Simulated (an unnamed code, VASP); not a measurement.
## ZnCd3SO in VASP and in the unnamed code

```xyz
6
Lattice="5.0993 0.0000 0.0000 -2.5497 4.4161 0.0000 0.0000 0.0000 8.9336" Properties=species:S:1:pos:R:3 pbc="T T T"
Zn    0.0000    0.0000    7.6407
Cd    0.0000    0.0000    1.3471
Cd    0.0000    2.9441    1.7390
Cd    2.5497    1.4720    1.7390
S     0.0000    0.0000    5.3269
O     0.0000    0.0000    3.7321
```

Alike in both runs: functional PBE; k mesh 12 × 12 × 6; occupations gaussian, width 0.1 eV; no spin polarisation.

The unnamed code relaxed the structure, and its values are those at the end. VASP's run is a single point on that final structure, the one shown.

|  | VASP | unnamed code |
| --- | --- | --- |
| version | VASP 6.6.1 | unnamed code |
| potentials or method | VASP PAW PBE potentials, release 64 (Zn, Cd, S, O) | scalar-relativistic, plane waves, PAW |
| plane-wave cutoff (eV) | 520 | 420 |
| valence electrons in the cell | 60 | 84 |

```csv
,VASP,unnamed code,unnamed code less VASP
gap on the k mesh at the Fermi level (eV),none,none,-
pressure (GPa),0.1,0.0,-0.06
rms of the force components (eV/Å),0.032,0.001,-0.0314
```

A gap of «none» marks a metal or a gap that the smearing closes. VASP's potentials hold 60 valence electrons a cell and the unnamed code's 84, so a difference there can come from the potentials and not from the codes.

Run times:

- unnamed code: 5.4 min of wall time on 1 thread of an Intel Xeon 6975P-C (Granite Rapids), started by `dft run input.yaml --threads 1 --pin off --max-ram 2560MiB --backend cpu --events-out ev --progress --plain --runs-dir out`.

Each time is that of a single run on a shared host, so it is rough. The unnamed code's time covers its whole relaxation, of 8 steps. The unnamed code was a development build. These times show the scale of the cost.
